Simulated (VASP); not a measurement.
Here is a VASP 6.6.1 calculation.

File INCAR:

```
PREC = Accurate
ENCUT = 520
EDIFF = 1E-6
ISMEAR = 0
SIGMA = 0.04
LREAL = F
LASPH = T
NELM = 120
ALGO = Normal
ISIF = 2
LWAVE = F
LCHARG = F
LDIPOL = T
IDIPOL = 3
DIPOL = 0.5 0.5 0.621
GGA = PS
IVDW = 13
NBANDS = 26
GGA_COMPAT = F
NELMDL = -8
```

Contents of KPOINTS:

```
Automatic mesh
0
Gamma
  12 12 1
```

The input POSCAR:

```
Hf2CO2
1.0
    3.2432752851      0.0000000000      0.0000000000
   -1.6216376426      2.8087587883      0.0000000000
    0.0000000000      0.0000000000     26.1400000000
O Hf C
2 2 1
Direct
    0.0000000000      0.0000000000      0.5333210839
    0.3333333333      0.6666666667      0.7084305561
    0.3333333333      0.6666666667      0.5685881957
    0.0000000000      0.0000000000      0.6730183856
    0.6666666667      0.3333333333      0.6207828654
```

Potentials or basis: VASP PAW PBE potentials, release 64 (O, Hf_pv, C).

Run with:

```console
$ cat potpaw_PBE.64/O/POTCAR potpaw_PBE.64/Hf_pv/POTCAR potpaw_PBE.64/C/POTCAR > POTCAR
$ mpirun -np 1 vasp_std > vasp.out
```

(1) What does it give for the band gap on the k mesh?

(2) Predict the dispersion energy per atom.

## Answers

(1) 0.97 eV (least direct gap 2.12 eV).

(2) -0.080 eV.

Caveat: spin-orbit coupling is left out, which moves the levels of the heavy elements.

The PBEsol+D4 single point behind this (5 atoms in its input) took 3.3 min of wall time on one MPI rank of Intel Xeon (Emerald Rapids). The host was shared with other jobs.
